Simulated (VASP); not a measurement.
# WSe2 (P6_3/mmc) in VASP: notebook

Runs on WSe2. Level: PBE. Tasks: single point.

All numbers are computed with VASP 6.6.1; they aren't measurements. Logs are shortened: lines on timing, memory, paths and dates and some standing lists are left out, and cuts for length are marked.

**1. The cell of the first run**

The structure is hexagonal, space group P6_3/mmc (No. 194). The conventional cell has a = 3.299 Å, b = 3.299 Å, c = 13.028 Å, α = 90.00°, β = 90.00°, γ = 120.00°. Within 3.4 Å of W (site symmetry -6m2) lie 6 Se at 2.54 Å and 6 W at 3.30 Å. Within 3.4 Å of Se (site symmetry 3m) lie 3 W at 2.54 Å and 7 Se at 3.30 to 3.36 Å.

**2. Single point, PBE**

Contents of INCAR:

```
PREC = Accurate
ENCUT = 520
EDIFF = 1E-6
ISMEAR = -1
SIGMA = 0.0101
LREAL = False
LASPH = True
NELM = 80
ALGO = Normal
ISIF = 2
LWAVE = False
LCHARG = False
GGA = PE
NBANDS = 35
ISYM = 0
```

Contents of KPOINTS:

```
Automatic mesh
0
Gamma
  6 6 2
  0.5 0.5 0.5
```

Contents of POSCAR:

```
WSe2
1.0
    3.2990980000      0.0000000000      0.0000000000
   -1.6495490000      2.8571080000      0.0000000000
    0.0000000000      0.0000000000     13.0275180000
W Se
2 4
Direct
    0.3333300000      0.6666700000      0.2500000000
    0.6666600000      0.3333300000      0.7500000000
    0.3333300000      0.6666700000      0.6211000000
    0.6666600000      0.3333300000      0.1211000000
    0.3333300000      0.6666700000      0.8789000000
    0.6666700000      0.3333400000      0.3789000000
```

Potentials or basis: VASP PAW PBE potentials, release 64 (W_sv, Se).

Launch:

```bash
> cat potpaw_PBE.64/W_sv/POTCAR potpaw_PBE.64/Se/POTCAR > POTCAR
> mpirun -np 1 vasp_std > vasp.out
```

OUTCAR:

```text
PREC = Accurate
   ENCUT = 520
   EDIFF = 1E-6
   ISMEAR = -1
   LREAL = False
   LASPH = True
   NELM = 80
   ISIF = 2
   GGA = PE
   ISYM = 0

 ion  position               nearest neighbor table
   1  0.333  0.667  0.250-   6 2.54   4 2.54   6 2.54   4 2.54   4 2.54   6 2.54
   2  0.667  0.333  0.750-   3 2.54   5 2.54   3 2.54   5 2.54   3 2.54   5 2.54
   3  0.333  0.667  0.621-   2 2.54   2 2.54   2 2.54
   4  0.667  0.333  0.121-   1 2.54   1 2.54   1 2.54
   5  0.333  0.667  0.879-   2 2.54   2 2.54   2 2.54
   6  0.667  0.333  0.379-   1 2.54   1 2.54   1 2.54

IMPORTANT INFORMATION: All symmetrisations will be switched off!
NOSYMM: (Re-)initialisation of all symmetry stuff for point group C_1.

----------------------------------------------------------------------------------------

                                     Primitive cell

  volume of cell :     122.7958

  direct lattice vectors                    reciprocal lattice vectors
     3.299098000  0.000000000  0.000000000     0.303113154  0.175002135  0.000000000
    -1.649549000  2.857108000  0.000000000     0.000000000  0.350004270  0.000000000
     0.000000000  0.000000000 13.027518000     0.000000000  0.000000000  0.076760592

  length of vectors
     3.299098000  3.299102609 13.027518000     0.350004759  0.350004270  0.076760592

  position of ions in fractional coordinates (direct lattice)
     0.333330000  0.666670000  0.250000000
     0.666660000  0.333330000  0.750000000
     0.333330000  0.666670000  0.621100000
     0.666660000  0.333330000  0.121100000
     0.333330000  0.666670000  0.878900000
     0.666670000  0.333340000  0.378900000

  ion indices of the primitive-cell ions
   primitive index   ion index
                 1           1
                 2           2
                 3           3
                 4           4
                 5           5
                 6           6

----------------------------------------------------------------------------------------

 KPOINTS: Automatic mesh

Automatic generation of k-mesh.
 Grid dimensions read from file:
 generate k-points for:    6    6    2

 Generating k-lattice:

  Cartesian coordinates                     Fractional coordinates (reciprocal lattice)
     0.050518859  0.029167023  0.000000000     0.166666667  0.000000000  0.000000000
     0.000000000  0.058334045  0.000000000     0.000000000  0.166666667  0.000000000
     0.000000000  0.000000000  0.038380296     0.000000000  0.000000000  0.500000000

  Length of vectors
     0.058334127  0.058334045  0.038380296

  Shift w.r.t. Gamma in fractional coordinates (k-lattice)
     0.500000000  0.500000000  0.500000000

 Subroutine IBZKPT returns following result:
 ===========================================

 Found    108 irreducible k-points:

 Following reciprocal coordinates:
            Coordinates               Weight
  0.083333  0.083333  0.250000      2.000000
 -0.083333  0.166667  0.250000      2.000000
 -0.166667  0.083333  0.250000      2.000000
 -0.083333 -0.083333  0.250000      2.000000
  0.083333 -0.166667  0.250000      2.000000
  0.166667 -0.083333  0.250000      2.000000
[... 16 lines left out ...]
  0.083333  0.500000  0.250000      2.000000
  0.500000 -0.416667  0.250000      2.000000
 [... further k-points ...]
   k-points           NKPTS =    108   k-points in BZ     NKDIM =    108   number of bands    NBANDS=     35
   number of dos      NEDOS =    301   number of ions     NIONS =      6
   total plane-waves  NPLWV =  76832
   dimension x,y,z NGX =    28 NGY =   28 NGZ =   98
   dimension x,y,z NGXF=    56 NGYF=   56 NGZF=  196
   ions per type =               2   4
   NGX,Y,Z   is equivalent  to a cutoff of  14.11, 14.11, 12.51 a.u.
   NGXF,Y,Z  is equivalent  to a cutoff of  28.22, 28.22, 25.01 a.u.
 SYSTEM =  unknown system
   PREC   = accura    normal or accurate (medium, high low for compatibility)
   ISTART =      0    job   : 0-new  1-cont  2-samecut
   ICHARG =      2    charge: 1-file 2-atom 10-const
   ISPIN  =      1    spin polarized calculation?
   LNONCOLLINEAR =      F non collinear calculations
   LSORBIT =      F    spin-orbit coupling
   LASPH  =      T    aspherical Exc in radial PAW
   ENCUT  =  520.0 eV  38.22 Ry    6.18 a.u.   6.13  6.13 24.22*2*pi/ulx,y,z
   NELM   =     80;   NELMIN=  2; NELMDL= -5     # of ELM steps
   EDIFF  = 0.1E-05   stopping-criterion for ELM
   LREAL  =      F    real-space projection
   EDIFFG = 0.1E-04   stopping-criterion for IOM
   NSW    =      0    number of steps for IOM
   IBRION =     -1    ionic relax: 0-MD 1-quasi-New 2-CG
   NFREE  =      0    steps in history (QN), initial steepest desc. (CG)
   ISIF   =      2    stress and relaxation
   ISYM   =      0    0-nonsym 1-usesym 2-fastsym
   POTIM  = 0.5000    time-step for ionic-motion
   TEBEG  =    0.0;   TEEND  =   0.0 temperature during run
   PSTRESS=    0.0 pullay stress
   NELECT =      52.0000    total number of electrons
   NUPDOWN=      -1.0000    fix difference up-down
   EMIN   =  10.00;   EMAX   =-10.00  energy-range for DOS
   EFERMI =   0.00;   METHOD = LEGACY
   ISMEAR =    -1;   SIGMA  =   0.01  broadening in eV -4-tet -1-fermi 0-gaus
   EFERMI_NEDOS =   21; number of points for ismear=-14 and -15
   IALGO  =     38    algorithm
   IMIX   =      4    mixing-type and parameters
     AMIX     =   0.40;   BMIX     =  1.00
     AMIX_MAG =   1.60;   BMIX_MAG =  1.00
  volume/ion in A,a.u.               =      20.47       138.11
  Fermi-wavevector in a.u.,A,eV,Ry     =   1.229367  2.323166 20.563061  1.511342
  Thomas-Fermi vector in A             =   2.364257
   LORBIT       =      0    0 simple, 1 ext, 2 COOP (PROOUT), +10 PAW based schemes
   GGA     = PE    functional components
   LHFCALC =     F    Hartree Fock is set to
   AEXX    =    0.0000 exact exchange contribution
   IVDW    =     0    specifies the selected vdW correction
   LEPSILON=     F    determine dielectric tensor
   LRPA    =     F    only Hartree local field effects (RPA)
 non-spin polarized calculation
  energy-cutoff  :      520.00
  volume of cell :      122.80
 maximum number of plane-waves:      3322
 NGX is ok and might be reduce to    28

 number of electron      51.9999996 magnetization

 Free energy of the ion-electron system (eV)
  ---------------------------------------------------
  ext. energy  EPLUGINS =         0.00000000
  ---------------------------------------------------
  free energy    TOTEN  =       -43.15581169 eV

  energy without entropy =      -43.15581169  energy(sigma->0) =      -43.15581169

 E-fermi :   6.1606     XC(G=0): -10.7051

 val. band max:        5.9445035142   @ k =   0.0833  -0.0000   0.2500
 cond. band min:       7.3577692699   @ k =   0.4167  -0.1667  -0.2500
 fundamental gap:      1.4132657557
 Fermi energy:         6.1606033130

 k-point     1 :       0.0833    0.0833    0.2500
  band No.  band energies     occupation
      1     -68.1873      2.00000
      2     -68.1872      2.00000
      3     -32.4161      2.00000
      4     -32.4160      2.00000
      5     -32.3496      2.00000
      6     -32.3495      2.00000
[... 27 lines left out ...]
     34       9.3640      0.00000
     35      12.0589      0.00000

 k-point     2 :      -0.0833    0.1667    0.2500
  band No.  band energies     occupation
      1     -68.1873      2.00000
      2     -68.1872      2.00000
      3     -32.4161      2.00000
      4     -32.4160      2.00000
      5     -32.3496      2.00000
      6     -32.3495      2.00000
[... 27 lines left out ...]
     34       9.3640      0.00000
     35      12.0589      0.00000

 k-point     3 :      -0.1667    0.0833    0.2500
  band No.  band energies     occupation
      1     -68.1873      2.00000
      2     -68.1872      2.00000
      3     -32.4161      2.00000
      4     -32.4160      2.00000
      5     -32.3496      2.00000
      6     -32.3495      2.00000
[... 27 lines left out ...]
     34       9.3640      0.00000
     35      12.0590      0.00000

 k-point     4 :      -0.0833   -0.0833    0.2500
  band No.  band energies     occupation
      1     -68.1873      2.00000
      2     -68.1872      2.00000
      3     -32.4161      2.00000
      4     -32.4160      2.00000
      5     -32.3496      2.00000
      6     -32.3495      2.00000
[... 27 lines left out ...]
     34       9.3640      0.00000
     35      12.0590      0.00000

 k-point     5 :       0.0833   -0.1667    0.2500
  band No.  band energies     occupation
      1     -68.1873      2.00000
      2     -68.1872      2.00000
      3     -32.4161      2.00000
      4     -32.4160      2.00000
      5     -32.3496      2.00000
      6     -32.3495      2.00000
[... 638 lines left out ...]
 k-point    22 :      -0.4167   -0.0833    0.2500
  band No.  band energies     occupation
      1     -68.1793      2.00000
      2     -68.1792      2.00000
      3     -32.5219      2.00000
      4     -32.5218      2.00000
      5     -32.3811      2.00000
      6     -32.3810      2.00000
[... 27 lines left out ...]
     34      10.1671      0.00000
     35      10.5277      0.00000

 k-point    23 :       0.0833    0.5000    0.2500
  band No.  band energies     occupation
      1     -68.1793      2.00000
      2     -68.1792      2.00000
      3     -32.5219      2.00000
      4     -32.5218      2.00000
      5     -32.3811      2.00000
      6     -32.3810      2.00000
[... 27 lines left out ...]
     34      10.1671      0.00000
     35      10.5276      0.00000

 k-point    24 :       0.5000   -0.4167    0.2500
  band No.  band energies     occupation
      1     -68.1793      2.00000
      2     -68.1792      2.00000
      3     -32.5219      2.00000
      4     -32.5218      2.00000
      5     -32.3811      2.00000
      6     -32.3810      2.00000
[... 27 lines left out ...]
     34      10.1671      0.00000
     35      10.5276      0.00000

 [... further k-points ...]

------------------------ aborting loop because EDIFF is reached ----------------------------------------

  FORCE on cell =-STRESS in cart. coord.  units (eV):
  Direction    XX          YY          ZZ          XY          YZ          ZX
  --------------------------------------------------------------------------------------
  -------------------------------------------------------------------------------------
  Total        1.8573137      1.8574187      2.4022900      0.0000595     -0.0003901     -0.0002273
  in kB       24.2332849     24.2346550     31.3438591      0.0007765     -0.0050895     -0.0029653
  external PRESSURE =      26.6039330 kB  Pullay stress =       0.0000000 kB

 VOLUME and BASIS-vectors are now :
 -----------------------------------------------------------------------------
  energy-cutoff  :      520.00
  volume of cell :      122.80
      direct lattice vectors                 reciprocal lattice vectors
     3.299098000  0.000000000  0.000000000     0.303113154  0.175002135  0.000000000
    -1.649549000  2.857108000  0.000000000     0.000000000  0.350004270  0.000000000
     0.000000000  0.000000000 13.027518000     0.000000000  0.000000000  0.076760592

 POSITION                                       TOTAL-FORCE (eV/Angst)
 -----------------------------------------------------------------------------------
     -0.00002      1.90475      3.25688         0.000149     -0.000074      0.000002
      1.64953      0.95236      9.77064         0.000002      0.000335      0.000000
     -0.00002      1.90475      8.09139         0.000001     -0.000165     -0.056987
      1.64953      0.95236      1.57763        -0.000005      0.000158     -0.057000
     -0.00002      1.90475     11.44989        -0.000001     -0.000168      0.056986
      1.64955      0.95239      4.93613        -0.000146     -0.000086      0.056998
 -----------------------------------------------------------------------------------
    total drift:                                0.000001     -0.000000      0.000002

  FREE ENERGIE OF THE ION-ELECTRON SYSTEM (eV)
  ---------------------------------------------------
  free  energy   TOTEN  =       -43.1558116904 eV

  energy  without entropy=      -43.1558116904  energy(sigma->0) =      -43.15581169
```

Run time: 7.8 min. Hardware: 1 thread of Intel Xeon Platinum 8259CL at 2.50GHz (Skylake/Cascade Lake), shared host; peak memory 0.51 GiB.

Results:

| Quantity | Value |
| --- | --- |
| Free energy | -43.1558 eV |
| Pressure | 2.7 GPa |
| Largest force | 0.057 eV/Å |
| Band gap on the k mesh | 1.41 eV (least direct gap 2.01 eV) |

Forces on the atoms (eV/Å):
```
W    0.000  0.000  0.000
W    0.000  0.000  0.000
Se   0.000  0.000 -0.057
Se   0.000  0.000 -0.057
Se   0.000  0.000  0.057
Se   0.000  0.000  0.057
```

Levels at points of the mesh, in eV from the valence-band top:
| k point | band 22 | band 23 | band 24 | band 25 | band 26 | band 27 | band 28 | band 29 | band 30 | band 31 |
| --- | --- | --- | --- | --- | --- | --- | --- | --- | --- | --- |
| (0.08, 0.08, 0.25) | -1.88 | -1.35 | -1.09 | -0.49 | -0.30 | 2.07 | 2.31 | 2.55 | 2.59 | 2.60 |

Caveat: spin-orbit coupling is left out, which moves the levels of the heavy elements; a shifted mesh leaves out Γ, where band edges can lie; this functional lacks dispersion, which binds layers or chains, so the pressure and a relaxed spacing across them are unreliable. A k mesh can miss the band edges.

**3. Single point, PBE**

Contents of INCAR:

```
SYSTEM = WSe2
PREC = Accurate
ENCUT = 520
EDIFF = 1E-6
ISMEAR = -1
SIGMA = 0.0101
LREAL = .False.
LASPH = .True.
NELM = 60
ALGO = Normal
ISIF = 2
LWAVE = .False.
LCHARG = .False.
GGA = PE
NBANDS = 35
```

Contents of KPOINTS:

```
regular mesh
0
Gamma
  6 6 2
  0 0 0
```

POSCAR is that of step 2.

Potentials or basis: VASP PAW PBE potentials, release 64 (W_sv, Se).

Launch:

```bash
> cat potpaw_PBE.64/W_sv/POTCAR potpaw_PBE.64/Se/POTCAR > POTCAR
> mpirun -np 1 vasp_std > vasp.out
```

Run time: 2.9 min. Hardware: 1 thread of Intel Xeon Platinum 8259CL at 2.50GHz (Skylake/Cascade Lake), shared host; peak memory 0.34 GiB.

It converged, with:

```
Free energy            : -43.1513 eV
Pressure               : 2.7 GPa
Largest force          : 0.060 eV/Å
Band gap on the k mesh : 0.98 eV (least direct gap 1.51 eV)
```

Forces in eV/Å, atoms in the order of the input:
```
W    0.000  0.000  0.000
W    0.000  0.000  0.000
Se   0.000  0.000 -0.060
Se   0.000  0.000 -0.060
Se   0.000  0.000  0.060
Se   0.000  0.000  0.060
```

Stress tensor (GPa, compression positive):
```
2.43 0.00 0.00
0.00 2.43 0.00
0.00 0.00 3.14
```

Levels at points of the mesh, in eV from the valence-band top:
```tsv
k point	band 23	band 24	band 25	band 26	band 27	band 28	band 29	band 30
(0.00, 0.00, 0.00)	-1.47	-1.07	-1.07	0.00	2.63	2.63	2.67	2.68
(0.50, 0.00, 0.00)	-1.40	-1.34	-1.25	-1.10	2.12	2.15	2.30	2.63
(0.00, 0.50, 0.00)	-1.40	-1.34	-1.25	-1.10	2.12	2.15	2.30	2.63
(0.50, 0.50, 0.00)	-1.40	-1.34	-1.25	-1.10	2.12	2.15	2.30	2.63
(0.00, 0.00, 0.50)	-1.50	-1.50	-0.21	-0.21	2.63	2.63	2.63	2.63
(0.50, 0.00, 0.50)	-1.31	-1.31	-1.22	-1.22	2.13	2.13	2.50	2.50
(0.00, 0.50, 0.50)	-1.31	-1.31	-1.22	-1.22	2.13	2.13	2.50	2.50
(0.50, 0.50, 0.50)	-1.31	-1.31	-1.22	-1.22	2.13	2.13	2.50	2.50
```

Caveat: spin-orbit coupling is left out, which moves the levels of the heavy elements; this functional lacks dispersion, which binds layers or chains, so the pressure and a relaxed spacing across them are unreliable.

**4. Single point, PBE, collinear spin, zero start**

Contents of INCAR:

```
SYSTEM = WSe2
PREC = Accurate ; ENCUT = 520
EDIFF = 1E-6 ; ISMEAR = -1
SIGMA = 0.0101 ; LREAL = .FALSE.
LASPH = .TRUE. ; NELM = 150
ALGO = Normal ; ISIF = 2
LWAVE = .FALSE. ; LCHARG = .TRUE.
ISPIN = 2 ; MAGMOM = 0 0 0 0 0 0
LORBIT = 11 ; LMAXMIX = 4
GGA = PE ; LELF = .TRUE.
LVHAR = .TRUE. ; NBANDS = 39
```

Contents of KPOINTS:

```
Automatic mesh
0
G
  6 6 2
  0 0 0
```

POSCAR is that of step 3.

Potentials or basis: VASP PAW PBE potentials, release 64 (W_sv, Se).

Launch:

```bash
> cat potpaw_PBE.64/W_sv/POTCAR potpaw_PBE.64/Se/POTCAR > POTCAR
> mpirun -np 1 vasp_std > vasp.out
```

OUTCAR:

```text
SYSTEM = WSe2
   PREC = Accurate
   ENCUT = 520
   EDIFF = 1E-6
   ISMEAR = -1
   LREAL = .FALSE.
   LASPH = .TRUE.
   NELM = 150
   ISIF = 2
   ISPIN = 2
   LORBIT = 11
   GGA = PE

 ion  position               nearest neighbor table
   1  0.333  0.667  0.250-   6 2.54   4 2.54   6 2.54   4 2.54   4 2.54   6 2.54
   2  0.667  0.333  0.750-   3 2.54   5 2.54   3 2.54   5 2.54   3 2.54   5 2.54
   3  0.333  0.667  0.621-   2 2.54   2 2.54   2 2.54
   4  0.667  0.333  0.121-   1 2.54   1 2.54   1 2.54
   5  0.333  0.667  0.879-   2 2.54   2 2.54   2 2.54
   6  0.667  0.333  0.379-   1 2.54   1 2.54   1 2.54

  LATTYP: Found a hexagonal cell.
 ALAT       =     3.2990980000
 C/A-ratio  =     3.9488120692
[... 2211 lines left out ...]
     -0.00002      1.90475      3.25688         0.000150     -0.000073     -0.000001
      1.64953      0.95236      9.77064         0.000000      0.000334      0.000001
     -0.00002      1.90475      8.09139         0.000001     -0.000165     -0.059993
      1.64953      0.95236      1.57763        -0.000006      0.000157     -0.059990
     -0.00002      1.90475     11.44989         0.000001     -0.000168      0.059993
      1.64955      0.95239      4.93613        -0.000145     -0.000085      0.059990
 -----------------------------------------------------------------------------------
    total drift:                                0.000000      0.000001     -0.000000

  FREE ENERGIE OF THE ION-ELECTRON SYSTEM (eV)
  ---------------------------------------------------
  free  energy   TOTEN  =       -43.1513106357 eV

  energy  without entropy=      -43.1513106357  energy(sigma->0) =      -43.15131064

 total charge

# of ion       s       p       d       tot
------------------------------------------
    1        2.309   6.275   3.370  11.954
    2        2.309   6.275   3.370  11.954
    3        1.476   2.350   0.070   3.895
    4        1.476   2.350   0.070   3.895
    5        1.476   2.350   0.070   3.895
    6        1.476   2.350   0.070   3.895
--------------------------------------------------
tot         10.522  21.949   7.019  39.489

 magnetization (x)

# of ion       s       p       d       tot
------------------------------------------
    1       -0.000   0.000  -0.000  -0.000
    2       -0.000  -0.000   0.000   0.000
    3       -0.000  -0.000   0.000   0.000
    4       -0.000   0.000  -0.000   0.000
    5       -0.000  -0.000  -0.000  -0.000
    6       -0.000   0.000   0.000   0.000
--------------------------------------------------
tot         -0.000   0.000  -0.000  -0.000
```

Run time: 6.5 min. Hardware: 1 thread of Intel Xeon Platinum 8259CL at 2.50GHz (Skylake/Cascade Lake), shared host; peak memory 0.48 GiB.

What came out:

```yaml
Free_energy: -43.1513 eV
Pressure: 2.7 GPa
Largest_force: 0.060 eV/Å
Band_gap_on_the_k_mesh: 0.98 eV (least direct gap 1.51 eV)
Net_moment: 0.00 μB per cell
Valence_electrons_inside_the_program's_atomic_spheres: W 11.95; Se 3.90
```

Forces on the atoms (eV/Å):
```
W    0.000  0.000  0.000
W    0.000  0.000  0.000
Se   0.000  0.000 -0.060
Se   0.000  0.000 -0.060
Se   0.000  0.000  0.060
Se   0.000  0.000  0.060
```

Stress tensor (GPa, compression positive):
```
2.43 0.00 0.00
0.00 2.43 0.00
0.00 0.00 3.15
```

Caveat: spin-orbit coupling is left out, which moves the levels of the heavy elements; this functional lacks dispersion, which binds layers or chains, so the pressure and a relaxed spacing across them are unreliable.

**5. The runs side by side**

```csv
spin,k mesh,gap on the mesh (eV),pressure (GPa),largest force (eV/Å)
off,"6 × 6 × 2, shifted",1.41,2.7,0.06
off,6 × 6 × 2,0.98,2.7,0.06
"collinear, zero start",6 × 6 × 2,0.98,2.7,0.06
```

Alike in all rows: task single point; level PBE; potentials or basis VASP PAW PBE potentials, release 64 (W_sv, Se); cell as given; cutoff (eV) 520; smearing fermi-dirac 0.0101 eV.

Caveats: spin-orbit coupling is left out, which moves the levels of the heavy elements; this functional lacks dispersion, which binds layers or chains, so the pressure and a relaxed spacing across them are unreliable; a shifted mesh leaves out Γ, where band edges can lie (at least some runs).

Total energies depend on the potentials used, so only differences within one code and one set of settings carry meaning.
